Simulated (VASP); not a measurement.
Here is a VASP 6.6.1 calculation.

Contents of INCAR:

```
PREC     = Accurate       # precision mode
ENCUT    = 500            # plane-wave cutoff, eV
EDIFF    = 1E-6           # SCF threshold, eV
ISMEAR   = -1             # smearing method
SIGMA    = 0.1            # smearing width, eV
LREAL    = F              # projectors in reciprocal space
LASPH    = T              # aspherical terms in the spheres
NELM     = 120            # most SCF steps
ALGO     = Normal         # electronic algorithm
ISIF     = 2              # what is computed and relaxed
LWAVE    = F              # write WAVECAR
LCHARG   = F              # write CHGCAR
GGA      = RE             # functional
NBANDS   = 62             # bands
GGA_COMPAT= F
```

File KPOINTS:

```
regular mesh
0
Gamma
  5 5 5
```

The input POSCAR:

```
V
1.0
    4.8143865146      0.0000000000      0.0000000000
    0.0000000000      4.8143865146      0.0000000000
    0.0000000000      0.0000000000      4.8143865146
V
8
Direct
    0.0000000000      0.0000000000      0.0000000000
    0.5000000000      0.5000000000      0.5000000000
    0.2500000000      0.0000000000      0.5000000000
    0.7500000000      0.0000000000      0.5000000000
    0.5000000000      0.2500000000      0.0000000000
    0.5000000000      0.7500000000      1.0000000000
    1.0000000000      0.5000000000      0.2500000000
    1.0000000000      0.5000000000      0.7500000000
```

Potentials or basis: VASP PAW PBE potentials, release 64 (V_sv).

Command:

```sh
$ cat potpaw_PBE.64/V_sv/POTCAR > POTCAR
$ mpirun -np 1 vasp_std > vasp.out
```

(1) Predict the band gap on the k mesh.

(2) Estimate the pressure.

## Answers

(1) zero (bands 52 and 53 overlap by 0.09 eV).

(2) 0.1 GPa.

Caveat: the PAW data sets were made with another functional, which shifts forces and pressure a little.

Cost: the revPBE single point behind this (8 atoms in its input) took 93 s (wall time) on one MPI rank of Intel Xeon 8481C. The host was shared with other jobs.
